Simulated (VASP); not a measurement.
# BiTe (R-3m) in VASP: single point with PBE

Aim: the single point of BiTe with PBE.

Everything below comes from runs of VASP 6.6.1. Logs are shortened: lines on timing, memory, paths and dates and some standing lists are left out, and cuts for length are marked.

**1. The cell of the first run**

Symmetry: R-3m, No. 166, trigonal system. The conventional cell has a = 4.845 Å, b = 4.845 Å, c = 9.940 Å, α = 90.00°, β = 90.00°, γ = 120.00°. Within 4.4 Å of Bi (site symmetry -3m) lie 6 Te at 3.25 Å and 6 Bi at 4.34 Å. Within 4.4 Å of Te (site symmetry -3m) lie 6 Bi at 3.25 Å and 6 Te at 4.34 Å.

**2. Single point, PBE**

POSCAR

```
BiTe
1.0
    2.4222948376      1.3985125765      3.3133448247
   -2.4222948376      1.3985125765      3.3133448247
    0.0000000000     -2.7970251531      3.3133448247
Bi Te
1 1
Direct
    0.5000000000      0.5000000000      0.5000000000
    0.0000000000      0.0000000000      0.0000000000
```

INCAR.step1

```
SYSTEM = BiTe
ALGO = Normal
EDIFF = 1E-6
ENCUT = 520
GGA = PE
ISIF = 2
ISMEAR = 0
LASPH = .True.
LCHARG = .True.
LREAL = .False.
LWAVE = .False.
NBANDS = 18
NELM = 60
PREC = Accurate
SIGMA = 0.1
```

KPOINTS.step1

```
k-points
0
Gamma
  12 12 12
  0 0 0
```

INCAR.step2

```
SYSTEM = BiTe
ALGO = Normal
EDIFF = 1E-6
ENCUT = 520
GGA = PE
ICHARG = 11
ISIF = 2
ISMEAR = -5
LASPH = .True.
LCHARG = .False.
LORBIT = 11
LREAL = .False.
LWAVE = .False.
NEDOS = 1001
NELM = 60
PREC = Accurate
SIGMA = 0.1
```

KPOINTS.step2

```
k-points
0
Gamma
  18 18 18
  0 0 0
```

Potentials or basis: VASP PAW PBE potentials, release 64 (Bi_d, Te).

On the command line:

```bash
cat potpaw_PBE.64/Bi_d/POTCAR potpaw_PBE.64/Te/POTCAR > POTCAR
cp INCAR.step1 INCAR
cp KPOINTS.step1 KPOINTS
mpirun -np 1 vasp_std > vasp.out
cp INCAR.step2 INCAR
cp KPOINTS.step2 KPOINTS
mpirun -np 1 vasp_std > vasp.out
```

OUTCAR:

```text
SYSTEM = BiTe
   EDIFF = 1E-6
   ENCUT = 520
   GGA = PE
   ICHARG = 11
   ISIF = 2
   ISMEAR = -5
   LASPH = .True.
   LORBIT = 11
   LREAL = .False.
   NELM = 60
   PREC = Accurate

 ion  position               nearest neighbor table
   1  0.500  0.500  0.500-   2 3.25   2 3.25   2 3.25   2 3.25   2 3.25   2 3.25
   2  0.000  0.000  0.000-   1 3.25   1 3.25   1 3.25   1 3.25   1 3.25   1 3.25

  LATTYP: Found a trigonal (rhomboedric) cell.
 ALAT       =     4.3360815991
 COS(alpha) =     0.3758498058

  Lattice vectors:

 A1 = (   2.4222948376,   1.3985125765,   3.3133448247)
 A2 = (  -2.4222948376,   1.3985125765,   3.3133448247)
 A3 = (   0.0000000000,  -2.7970251531,   3.3133448247)

Analysis of symmetry for initial positions (statically):
=====================================================================
 Subroutine PRICEL returns:
 Original cell was already a primitive cell.

 Routine SETGRP: Setting up the symmetry group for a
 trigonal (rhombohedral) supercell.

 Subroutine GETGRP returns: Found 12 space group operations
 (whereof 12 operations were pure point group operations)
 out of a pool of 12 trial point group operations.

The static configuration has the point symmetry D_3d.

Analysis of symmetry for dynamics (positions and initial velocities):
=====================================================================
 Subroutine PRICEL returns:
 Original cell was already a primitive cell.

 Routine SETGRP: Setting up the symmetry group for a
 trigonal (rhombohedral) supercell.

 Subroutine GETGRP returns: Found 12 space group operations
 (whereof 12 operations were pure point group operations)
 out of a pool of 12 trial point group operations.

The dynamic configuration has the point symmetry D_3d.

 Subroutine INISYM returns: Found 12 space group operations
 (whereof 12 operations are pure point group operations),
 and found     1 'primitive' translations

----------------------------------------------------------------------------------------

                                     Primitive cell

  volume of cell :      67.3459

  direct lattice vectors                    reciprocal lattice vectors
     2.422294838  1.398512576  3.313344825     0.206415830  0.119174235  0.100603273
    -2.422294838  1.398512576  3.313344825    -0.206415830  0.119174235  0.100603273
     0.000000000 -2.797025153  3.313344825     0.000000000 -0.238348470  0.100603273

  length of vectors
     4.336081599  4.336081599  4.336081599     0.258710285  0.258710285  0.258710285

  position of ions in fractional coordinates (direct lattice)
     0.500000000  0.500000000  0.500000000
     0.000000000  0.000000000  0.000000000

  ion indices of the primitive-cell ions
   primitive index   ion index
                 1           1
                 2           2

----------------------------------------------------------------------------------------

 KPOINTS: k-points

Automatic generation of k-mesh.
 Grid dimensions read from file:
 generate k-points for:   18   18   18

 Generating k-lattice:

  Cartesian coordinates                     Fractional coordinates (reciprocal lattice)
     0.011467546  0.006620791  0.005589071     0.055555556 -0.000000000  0.000000000
    -0.011467546  0.006620791  0.005589071    -0.000000000  0.055555556  0.000000000
     0.000000000 -0.013241582  0.005589071     0.000000000  0.000000000  0.055555556

  Length of vectors
     0.014372794  0.014372794  0.014372794

  Shift w.r.t. Gamma in fractional coordinates (k-lattice)
     0.000000000  0.000000000  0.000000000

 TETIRR: Found   2916 inequivalent tetrahedra from    34992

 Subroutine IBZKPT returns following result:
 ===========================================

 Found    580 irreducible k-points:

 Following reciprocal coordinates:
            Coordinates               Weight
  0.000000  0.000000  0.000000      1.000000
  0.055556 -0.000000  0.000000      6.000000
  0.111111 -0.000000  0.000000      6.000000
  0.166667 -0.000000  0.000000      6.000000
  0.222222  0.000000  0.000000      6.000000
  0.277778  0.000000 -0.000000      6.000000
[... 16 lines left out ...]
 -0.277778  0.055556 -0.000000     12.000000
 -0.222222  0.055556  0.000000     12.000000
 [... further k-points ...]
   k-points           NKPTS =    580   k-points in BZ     NKDIM =    580   number of bands    NBANDS=     14
   number of dos      NEDOS =   1001   number of ions     NIONS =      2
   total plane-waves  NPLWV =  32768
   dimension x,y,z NGX =    32 NGY =   32 NGZ =   32
   dimension x,y,z NGXF=    64 NGYF=   64 NGZF=   64
   ions per type =               1   1
   NGX,Y,Z   is equivalent  to a cutoff of  12.27, 12.27, 12.27 a.u.
   NGXF,Y,Z  is equivalent  to a cutoff of  24.54, 24.54, 24.54 a.u.
 SYSTEM =  BiTe
   PREC   = accura    normal or accurate (medium, high low for compatibility)
   ISTART =      0    job   : 0-new  1-cont  2-samecut
   ICHARG =     11    charge: 1-file 2-atom 10-const
   ISPIN  =      1    spin polarized calculation?
   LNONCOLLINEAR =      F non collinear calculations
   LSORBIT =      F    spin-orbit coupling
   LASPH  =      T    aspherical Exc in radial PAW
   ENCUT  =  520.0 eV  38.22 Ry    6.18 a.u.   8.06  8.06  8.06*2*pi/ulx,y,z
   NELM   =     60;   NELMIN=  2; NELMDL=  0     # of ELM steps
   EDIFF  = 0.1E-05   stopping-criterion for ELM
   LREAL  =      F    real-space projection
   EDIFFG = 0.1E-04   stopping-criterion for IOM
   NSW    =      0    number of steps for IOM
   IBRION =     -1    ionic relax: 0-MD 1-quasi-New 2-CG
   NFREE  =      0    steps in history (QN), initial steepest desc. (CG)
   ISIF   =      2    stress and relaxation
   ISYM   =      2    0-nonsym 1-usesym 2-fastsym
   POTIM  = 0.5000    time-step for ionic-motion
   TEBEG  =    0.0;   TEEND  =   0.0 temperature during run
   PSTRESS=    0.0 pullay stress
   NELECT =      21.0000    total number of electrons
   NUPDOWN=      -1.0000    fix difference up-down
   EMIN   =  10.00;   EMAX   =-10.00  energy-range for DOS
   EFERMI =   0.00;   METHOD = LEGACY
   ISMEAR =    -5;   SIGMA  =   0.10  broadening in eV -4-tet -1-fermi 0-gaus
   EFERMI_NEDOS =   21; number of points for ismear=-14 and -15
   IALGO  =     38    algorithm
   IMIX   =      4    mixing-type and parameters
     AMIX     =   0.40;   BMIX     =  1.00
     AMIX_MAG =   1.60;   BMIX_MAG =  1.00
  volume/ion in A,a.u.               =      33.67       227.24
  Fermi-wavevector in a.u.,A,eV,Ry     =   1.110139  2.097859 16.767948  1.232409
  Thomas-Fermi vector in A             =   2.246687
   LORBIT       =     11    0 simple, 1 ext, 2 COOP (PROOUT), +10 PAW based schemes
   GGA     = PE    functional components
   LHFCALC =     F    Hartree Fock is set to
   AEXX    =    0.0000 exact exchange contribution
   IVDW    =     0    specifies the selected vdW correction
   LEPSILON=     F    determine dielectric tensor
   LRPA    =     F    only Hartree local field effects (RPA)
 non-spin polarized calculation
 Fermi weights with tetrahedron method with Bloechl corrections
  energy-cutoff  :      520.00
  volume of cell :       67.35
 maximum number of plane-waves:      1831

 number of electron      20.9999997 magnetization

 Free energy of the ion-electron system (eV)
  ---------------------------------------------------
  ext. energy  EPLUGINS =         0.00000000
  ---------------------------------------------------
  free energy    TOTEN  =        -7.18170962 eV

  energy without entropy =       -7.18170962  energy(sigma->0) =       -7.18170962

 E-fermi :   6.7113     XC(G=0):  -9.4842

 val. band max:        6.8029773736   @ k =  -0.4444  -0.4444   0.3333
 cond. band min:       6.6178620132   @ k =   0.4444   0.4444   0.3333
 fundamental gap:     -0.1851153604
 Fermi energy:         6.7112744734

 k-point     1 :       0.0000    0.0000    0.0000
  band No.  band energies     occupation
      1     -16.5383      2.00000
      2     -16.5383      2.00000
      3     -16.5282      2.00000
      4     -16.5282      2.00000
      5     -16.5129      2.00000
      6      -6.8025      2.00000
      7      -1.5823      2.00000
      8       3.7719      2.00000
      9       3.7719      2.00000
     10       5.0798      2.00000
     11       8.5685      0.00000
     12       9.2060      0.00000
     13       9.2060      0.00000
     14      10.7548      0.00000

 k-point     2 :       0.0556   -0.0000    0.0000
  band No.  band energies     occupation
      1     -16.5383      2.00000
      2     -16.5382      2.00000
      3     -16.5284      2.00000
      4     -16.5280      2.00000
      5     -16.5129      2.00000
      6      -6.7762      2.00000
      7      -1.6527      2.00000
      8       3.7894      2.00000
      9       3.8166      2.00000
     10       5.0646      2.00000
     11       8.4638      0.00000
     12       9.0775      0.00000
     13       9.0866      0.00000
     14      10.7995      0.00000

 k-point     3 :       0.1111   -0.0000    0.0000
  band No.  band energies     occupation
      1     -16.5382      2.00000
      2     -16.5381      2.00000
      3     -16.5288      2.00000
      4     -16.5273      2.00000
      5     -16.5127      2.00000
      6      -6.6973      2.00000
      7      -1.8541      2.00000
      8       3.8420      2.00000
      9       3.9413      2.00000
     10       5.0284      2.00000
     11       8.1740      0.00000
     12       8.7445      0.00000
     13       8.8093      0.00000
     14      10.9292      0.00000

 k-point     4 :       0.1667   -0.0000    0.0000
  band No.  band energies     occupation
      1     -16.5383      2.00000
      2     -16.5379      2.00000
      3     -16.5295      2.00000
      4     -16.5263      2.00000
      5     -16.5124      2.00000
      6      -6.5663      2.00000
      7      -2.1617      2.00000
      8       3.9294      2.00000
      9       4.1203      2.00000
     10       4.9954      2.00000
     11       7.7660      0.00000
     12       8.3016      0.00000
     13       8.4803      0.00000
     14      11.1397      0.00000

 k-point     5 :       0.2222    0.0000    0.0000
  band No.  band energies     occupation
      1     -16.5384      2.00000
      2     -16.5377      2.00000
      3     -16.5302      2.00000
      4     -16.5251      2.00000
      5     -16.5118      2.00000
      6      -6.3845      2.00000
      7      -2.5454      2.00000
      8       4.0509      2.00000
      9       4.3178      2.00000
     10       4.9978      2.00000
     11       7.3146     -0.16064
[... 276 lines left out ...]
 k-point    22 :      -0.3333    0.0556    0.0000
  band No.  band energies     occupation
      1     -16.5390      2.00000
      2     -16.5376      2.00000
      3     -16.5309      2.00000
      4     -16.5230      2.00000
      5     -16.5101      2.00000
      6      -5.7631      2.00000
      7      -3.5834      2.00000
      8       3.8819      2.00000
      9       4.8710      2.00000
     10       5.4979      2.00000
     11       6.2561      2.12354
     12       7.0750     -0.03128
     13       7.4526      0.00000
     14      12.2065      0.00000

 k-point    23 :      -0.2778    0.0556   -0.0000
  band No.  band energies     occupation
      1     -16.5388      2.00000
      2     -16.5373      2.00000
      3     -16.5306      2.00000
      4     -16.5241      2.00000
      5     -16.5109      2.00000
      6      -6.0542      2.00000
      7      -3.1387      2.00000
      8       3.7807      2.00000
      9       4.7778      2.00000
     10       5.3119      2.00000
     11       6.6351      1.38176
     12       7.2897      0.00000
     13       7.8742      0.00000
     14      11.8638      0.00000

 k-point    24 :      -0.2222    0.0556    0.0000
  band No.  band energies     occupation
      1     -16.5386      2.00000
      2     -16.5373      2.00000
      3     -16.5300      2.00000
      4     -16.5253      2.00000
      5     -16.5116      2.00000
      6      -6.2991      2.00000
      7      -2.7126      2.00000
      8       3.7184      2.00000
      9       4.6399      2.00000
     10       5.1385      2.00000
     11       7.0774     -0.06452
     12       7.5845      0.00000
     13       8.3007      0.00000
     14      11.5664      0.00000

 [... further k-points ...]

------------------------ aborting loop because EDIFF is reached ----------------------------------------

  FORCE on cell =-STRESS in cart. coord.  units (eV):
  Direction    XX          YY          ZZ          XY          YZ          ZX
  --------------------------------------------------------------------------------------
  -------------------------------------------------------------------------------------
  Total       -0.0348705     -0.0348705     -0.0686127      0.0000000      0.0000000      0.0000000
  in kB       -0.8295779     -0.8295779     -1.6323152      0.0000000      0.0000000      0.0000000
  external PRESSURE =      -1.0971570 kB  Pullay stress =       0.0000000 kB

 VOLUME and BASIS-vectors are now :
 -----------------------------------------------------------------------------
  energy-cutoff  :      520.00
  volume of cell :       67.35
      direct lattice vectors                 reciprocal lattice vectors
     2.422294838  1.398512576  3.313344825     0.206415830  0.119174235  0.100603273
    -2.422294838  1.398512576  3.313344825    -0.206415830  0.119174235  0.100603273
     0.000000000 -2.797025153  3.313344825     0.000000000 -0.238348470  0.100603273

 POSITION                                       TOTAL-FORCE (eV/Angst)
 -----------------------------------------------------------------------------------
      0.00000     -0.00000      4.97002        -0.000000     -0.000000      0.000000
      0.00000      0.00000      0.00000         0.000000      0.000000     -0.000000
 -----------------------------------------------------------------------------------
    total drift:                               -0.000000      0.000000     -0.000000

  FREE ENERGIE OF THE ION-ELECTRON SYSTEM (eV)
  ---------------------------------------------------
  free  energy   TOTEN  =        -7.1817096178 eV

  energy  without entropy=       -7.1817096178  energy(sigma->0) =       -7.18170962

 total charge

# of ion       s       p       d       tot
------------------------------------------
    1        1.575   1.181   9.924  12.680
    2        1.413   1.876   0.034   3.323
--------------------------------------------------
tot          2.988   3.057   9.958  16.003
```

It took 7.3 min on 1 thread of Intel Xeon Platinum 8488C (Sapphire Rapids), shared host; peak memory 0.67 GiB.

What came out:

| Quantity | Value |
| --- | --- |
| Valence electrons inside the program's atomic spheres | Bi 12.68; Te 3.32 |

Caveat: spin-orbit coupling is left out, which moves the levels of the heavy elements; an odd number of electrons without spin polarisation forces a metal; a magnetic or distorted state may lie lower.
